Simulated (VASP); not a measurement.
A run of VASP 6.6.1 is set up as follows.

The input INCAR:

```
  PREC = Accurate
  ENCUT = 520
  EDIFF = 1E-6
  ISMEAR = 0
  SIGMA = 0.04
  LREAL = False
  LASPH = True
  NELM = 120
  ALGO = Normal
  ISIF = 2
  LWAVE = False
  LCHARG = False
  LDIPOL = True
  IDIPOL = 3
  DIPOL = 0.5 0.5 0.622
  GGA = PS
  IVDW = 12
  NBANDS = 11
  GGA_COMPAT = False
  NELMDL = -8
```

KPOINTS

```
regular mesh
0
Gamma
  15 15 1
```

Contents of POSCAR:

```
C
1.0
    2.4585559945      0.0000000000      0.0000000000
   -1.2292779972      2.1291719478      0.0000000000
    0.0000000000      0.0000000000     20.8604452220
C
2
Direct
    1.0000000000      0.0000000000      0.6212243325
    0.3333333333      0.6666666667      0.6217903078
```

Potentials or basis: VASP PAW PBE potentials, release 64 (C).

Launch:

```sh
$ cat potpaw_PBE.64/C/POTCAR > POTCAR
$ mpirun -np 1 vasp_std > vasp.out
```

Q: What does it give for the largest force?

A: 0.200 eV/Å.

Q: Estimate the band gap on the k mesh.

A: Zero (filled and empty bands touch).

Forces in eV/Å, atoms in the order of the input:
```
C    0.000  0.000  0.200
C    0.000  0.000 -0.200
```

Caveat: the PAW data sets were made with another functional, which shifts forces and pressure a little.

Run time: the PBEsol+D3(BJ) single point behind this (2 atoms in its input) took 32 s of wall time on one MPI rank of Intel Xeon 8481C. The host was shared with other jobs.
